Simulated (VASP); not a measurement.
# ZnS (P6_3mc) in VASP: vibrations by perturbation theory with PBE

Aim: the vibrations by perturbation theory of ZnS with PBE.

Program: VASP 6.6.1. These are calculated values, not measurements. Logs are shortened: lines on timing, memory, paths and dates and some standing lists are left out, and cuts for length are marked.

### Step 1. The cell of the first run

The structure is hexagonal, space group P6_3mc (No. 186). Conventional cell: a = 3.844 Å, b = 3.844 Å, c = 6.305 Å, α = 90.00°, β = 90.00°, γ = 120.00°. Within 3.1 Å of Zn (site symmetry 3m) lie 4 S at 2.36 Å. Within 3.1 Å of S (site symmetry 3m) lie 4 Zn at 2.36 Å.

### Step 2. Vibrations by perturbation theory, PBE

INCAR reads:

```
ALGO = Normal ; EDIFF = 1E-8
ENCUT = 520 ; GGA = PE
IBRION = 8 ; ISIF = 2
ISMEAR = 0 ; LASPH = True
LCHARG = False ; LEPSILON = True
LREAL = False ; LWAVE = False
NELM = 60 ; NSW = 1
PREC = Accurate ; SIGMA = 0.01
```

KPOINTS reads:

```
k-points
0
Gamma
  6 6 4
```

POSCAR reads:

```
ZnS
1.0
    3.8440669338      0.0000000000      0.0000000000
   -1.9220334669      3.3290596186      0.0000000000
    0.0000000000      0.0000000000      6.3046430411
Zn S
2 2
Direct
    0.3333333333      0.6666666667      0.0002666736
    0.6666666667      0.3333333333      0.5002666736
    0.3333333333      0.6666666667      0.3747333264
    0.6666666667      0.3333333333      0.8747333264
```

Potentials or basis: VASP PAW PBE potentials, release 64 (Zn, S).

On the command line:

```sh
$ cat potpaw_PBE.64/Zn/POTCAR potpaw_PBE.64/S/POTCAR > POTCAR
$ mpirun -np 1 vasp_std > vasp.out
```

OUTCAR:

```text
EDIFF = 1E-8
   ENCUT = 520
   GGA = PE
   IBRION = 8
   ISIF = 2
   ISMEAR = 0
   LASPH = True
   LEPSILON = True
   LREAL = False
   NELM = 60
   NSW = 1
   PREC = Accurate

 ion  position               nearest neighbor table
   1  0.333  0.667  0.000-   4 2.36   4 2.36   4 2.36   3 2.36
   2  0.667  0.333  0.500-   3 2.36   3 2.36   3 2.36   4 2.36
   3  0.333  0.667  0.375-   2 2.36   2 2.36   2 2.36   1 2.36
   4  0.667  0.333  0.875-   1 2.36   1 2.36   1 2.36   2 2.36

  LATTYP: Found a hexagonal cell.
 ALAT       =     3.8440669338
 C/A-ratio  =     1.6400971028

  Lattice vectors:

 A1 = (   3.8440669338,   0.0000000000,   0.0000000000)
 A2 = (  -1.9220334669,   3.3290596186,   0.0000000000)
 A3 = (   0.0000000000,   0.0000000000,   6.3046430411)

Analysis of symmetry for initial positions (statically):
=====================================================================
 Subroutine PRICEL returns:
 Original cell was already a primitive cell.

 Routine SETGRP: Setting up the symmetry group for a
 hexagonal supercell.

 Subroutine GETGRP returns: Found 12 space group operations
 (whereof  6 operations were pure point group operations)
 out of a pool of 24 trial point group operations.

The static configuration has the point symmetry C_3v.
 The point group associated with its full space group is C_6v.

Analysis of symmetry for dynamics (positions and initial velocities):
=====================================================================
 Subroutine PRICEL returns:
 Original cell was already a primitive cell.

 Routine SETGRP: Setting up the symmetry group for a
 hexagonal supercell.

[... 793 lines left out ...]

 BORN EFFECTIVE CHARGES (including local field effects) (in |e|, cummulative output)
 ---------------------------------------------------------------------------------
 ion    1
    1     2.01606     0.00000    -0.00000
    2     0.00000     2.01606     0.00000
    3     0.00000    -0.00000     2.08768
 ion    2
    1     2.01606     0.00000     0.00000
    2    -0.00000     2.01606     0.00000
    3     0.00000     0.00000     2.08768
 ion    3
    1    -2.01606     0.00000     0.00000
    2     0.00000    -2.01606     0.00000
    3     0.00000     0.00000    -2.08768
 ion    4
    1    -2.01606     0.00000     0.00000
    2    -0.00000    -2.01606     0.00000
    3     0.00000    -0.00000    -2.08768

 INTERNAL STRAIN TENSOR FOR ION    4 for displacements in x,y,z  (eV/Angst):
          X           Y           Z          XY          YZ          ZX
  --------------------------------------------------------------------------------
  x     0.00000     0.00000     0.00000     5.48142     0.00000     3.27212
  y     5.48142    -5.48142    -0.00000     0.00000     2.81534     0.00000
  z     3.03076     3.03076    -5.44613    -0.00000     0.00000     0.00000

 SECOND DERIVATIVES (NOT SYMMETRIZED)
 ------------------------------------
               1X          1Y          1Z          2X          2Y          2Z          3X          3Y          3Z          4X          4Y          4Z
  1X    -5.408206   -0.000000   -0.000000   -0.171767    0.000000   -0.000000    0.345734   -0.000000   -0.000000    5.234238   -0.000000    0.000000
  1Y     0.000000   -5.408206    0.000000    0.000000   -0.171767    0.000000    0.000000    0.345734    0.000000    0.000000    5.234238    0.000000
  1Z     0.000000    0.000000   -7.090551    0.000000    0.000000    1.816182    0.000000    0.000000    3.573587    0.000000    0.000000    1.700782
  2X    -0.171767    0.000000    0.000000   -5.408206    0.000000    0.000000    5.234238    0.000000   -0.000000    0.345734   -0.000000    0.000000
  2Y    -0.000000   -0.171767    0.000000    0.000000   -5.408206    0.000000   -0.000000    5.234238   -0.000000   -0.000000    0.345734   -0.000000
  2Z     0.000000   -0.000000    1.816182    0.000000   -0.000000   -7.090551    0.000000    0.000000    1.700782    0.000000    0.000000    3.573587
  3X     0.319504    0.000000   -0.000000    5.207294    0.000000   -0.000000   -6.071577    0.000000    0.000000    0.544779    0.000000    0.000000
  3Y    -0.000000    0.319504    0.000000   -0.000000    5.207294    0.000000    0.000000   -6.071577    0.000000    0.000000    0.544779    0.000000
  3Z     0.000000   -0.000000    3.592534    0.000000    0.000000    1.705936    0.000000    0.000000   -8.677045    0.000000    0.000000    3.378575
  4X     5.207294    0.000000    0.000000    0.319504    0.000000    0.000000    0.544779   -0.000000   -0.000000   -6.071577    0.000000    0.000000
  4Y     0.000000    5.207294    0.000000   -0.000000    0.319504    0.000000    0.000000    0.544779    0.000000    0.000000   -6.071577   -0.000000
  4Z    -0.000000    0.000000    1.705936    0.000000    0.000000    3.592534    0.000000    0.000000    3.378575   -0.000000    0.000000   -8.677045

 Eigenvectors and eigenvalues of the dynamical matrix
 ----------------------------------------------------

   1 f  =    9.672408 THz    60.773531 2PiTHz  322.636799 cm-1    40.001847 meV
             X         Y         Z           dx          dy          dz
     -0.000000  2.219373  0.001681    -0.000000    0.000000    0.116115
      1.922033  1.109687  3.154003    -0.000000   -0.000000   -0.116115
     -0.000000  2.219373  2.362560    -0.000000    0.000000   -0.697508
      1.922033  1.109687  5.514881     0.000000   -0.000000    0.697508
[... 71 lines left out ...]
  12 f/i=    0.017881 THz     0.112349 2PiTHz    0.596442 cm-1     0.073949 meV
             X         Y         Z           dx          dy          dz
     -0.000000  2.219373  0.001681    -0.005547   -0.578268   -0.000000
      1.922033  1.109687  3.154003    -0.005547   -0.578268   -0.000000
     -0.000000  2.219373  2.362560    -0.003903   -0.406890   -0.000000
      1.922033  1.109687  5.514881    -0.003903   -0.406890   -0.000000

--------------------------------------------------------------------------------------------------------

 MACROSCOPIC STATIC DIELECTRIC TENSOR IONIC CONTRIBUTION
 ------------------------------------------------------
           3.282956     0.000000     0.000000
           0.000000     3.282956    -0.000000
           0.000000    -0.000000     3.698165
 ------------------------------------------------------

 ELASTIC MODULI CONTR FROM IONIC RELAXATION (kBar)
 Direction    XX          YY          ZZ          XY          YZ          ZX
 --------------------------------------------------------------------------------
 XX        -249.7963    111.2836    123.2802      0.0000     -0.0000      0.0000
 YY         111.2836   -249.7963    123.2802     -0.0000     -0.0000     -0.0000
 ZZ         123.2802    123.2802   -219.4460      0.0000     -0.0000      0.0000
 XY           0.0000     -0.0000      0.0000   -180.5400      0.0000      0.0000
 YZ           0.0000      0.0000     -0.0000      0.0000    -60.8251     -0.0000
 ZX           0.0000     -0.0000      0.0000     -0.0000     -0.0000    -73.1752
 --------------------------------------------------------------------------------

 PIEZOELECTRIC TENSOR IONIC CONTR  for field in x, y, z        (C/m^2)
          XX          YY          ZZ          XY          YZ          ZX
  --------------------------------------------------------------------------------
  x     0.00000    -0.00000     0.00000    -0.00000    -0.00000    -0.46120
  y    -0.00000    -0.00000    -0.00000     0.00000    -0.42048    -0.00000
  z    -0.47621    -0.47621     0.84767    -0.00000     0.00000    -0.00000
```

stdout:

```text
POSCAR found type information on POSCAR ZnS
 POSCAR found :  2 types and       4 ions
 scaLAPACK will be used
 LDA part: xc-table for (Slater+PW92), standard interpolation
 POSCAR, INCAR and KPOINTS ok, starting setup
 FFT: planning ... GRIDC
 FFT: planning ... GRID_SOFT
 FFT: planning ... GRID
 WAVECAR not read
[... 32 lines left out ...]
 first order change of Fermi-energy   0.81680E+00
 force on displaced ion       1 direction 3 :   0.000  -0.000  -7.091
 Born effective charge ion    1 direction 3 :   0.000   0.000   2.083
 Linear response progress:
 first order change of Fermi-energy  -0.95287E+00
 force on displaced ion       3 direction 1 :  -6.072  -0.000   0.000
 Born effective charge ion    3 direction 1 :  -2.048  -0.000  -0.000
 Linear response progress:
 first order change of Fermi-energy  -0.81606E+00
 force on displaced ion       3 direction 3 :   0.000  -0.000  -8.677
 Born effective charge ion    3 direction 3 :   0.000  -0.000  -2.092
 Born effective charges drift removed
 Linear response finished
```

Run time: 16 min. Hardware: 1 thread of Intel Xeon Platinum 8259CL at 2.50GHz (Skylake/Cascade Lake), shared host; peak memory 0.51 GiB.

Results:

| Property | Result |
| --- | --- |
| Electronic dielectric tensor (diagonal) | 6.09, 6.09, 6.02 |
| Born charges (mean of the diagonal) | Zn +2.04; S -2.04 e |
| Highest phonon frequency at Γ, LO-TO splitting left out | 323 cm⁻¹ |

Phonon frequencies in cm⁻¹ (negative: imaginary):
```
              q point                                frequencies
(0.000, 0.000, 0.000)  -1 -1 0 72 72 188 259 265 265 270 270 323
```

Electronic dielectric tensor:
```
6.09 0.00 0.00
0.00 6.09 0.00
0.00 0.00 6.02
```

Born effective charge tensors (e):
atom 1, Zn
```
2.02 0.00 0.00
0.00 2.02 0.00
0.00 0.00 2.09
```
atom 2, Zn
```
2.02 0.00 0.00
0.00 2.02 0.00
0.00 0.00 2.09
```
atom 3, S
```
-2.02  0.00  0.00
 0.00 -2.02  0.00
 0.00  0.00 -2.09
```
atom 4, S
```
-2.02  0.00  0.00
 0.00 -2.02  0.00
 0.00  0.00 -2.09
```
